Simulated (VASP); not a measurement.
Here is a VASP 6.6.1 calculation.

Contents of INCAR:

```
SYSTEM = Tb3Si2F
ALGO = Normal
EDIFF = 1E-7
ENCUT = 520
GGA = PE
ISIF = 2
ISMEAR = 0
LASPH = .TRUE.
LCHARG = .FALSE.
LREAL = .FALSE.
LWAVE = .FALSE.
NBANDS = 45
NELM = 80
PREC = Accurate
SIGMA = 0.1
```

Contents of KPOINTS:

```
k-points
0
G
  6 6 4
  0 0 0
```

Contents of POSCAR:

```
Tb3Si2F
1.0
    4.1000609400      0.0000000000      0.0000000000
   -2.0500304700      3.5507569300      0.0000000000
    0.0000000000      0.0000000000      5.2267820000
Tb Si F
3 2 1
Direct
    0.5000000000      0.0000000000      0.3235544000
    0.0000000000      0.5000000000      0.3235544000
    0.5000000000      0.5000000000      0.3235544000
    0.3333333300      0.6666666700      0.4313939800
    0.6666666700      0.3333333300      0.4313939800
    0.0000000000      0.0000000000      0.0106464100
```

Potentials or basis: VASP PAW PBE potentials, release 64 (Tb, Si, F).

Run with:

```console
$ cat potpaw_PBE.64/Tb/POTCAR potpaw_PBE.64/Si/POTCAR potpaw_PBE.64/F/POTCAR > POTCAR
$ mpirun -np 1 vasp_std > vasp.out
```

**Question.** Estimate the largest force.

**Answer.** 95.133 eV/Å.

**Question.** Predict the pressure.

**Answer.** 455.6 GPa.

**Question.** Estimate the band gap on the k mesh.

**Answer.** Zero (band 36 reaches 5.62 eV, above the bottom of band 37 at 5.16 eV).

Stress tensor (GPa, compression positive):
```
573.11   0.00   0.00
  0.00 573.11   0.00
  0.00   0.00 220.51
```

Caveat: spin-orbit coupling is left out, which moves the levels of the heavy elements; the run has no spin polarisation; without U or exact exchange the f levels are misplaced, which can close gaps and shift moments and volumes; forces of over 1 eV/Å act on the atoms, so gaps and moduli don't describe the material at rest. Spin polarisation is off, so any magnetic state and its effect on volume and gap are missing.

Cost: the PBE single point behind this (6 atoms in its input) took 4.4 min (wall time) on one MPI rank of Intel Xeon 6975P-C (Granite Rapids). The host was shared with other jobs.
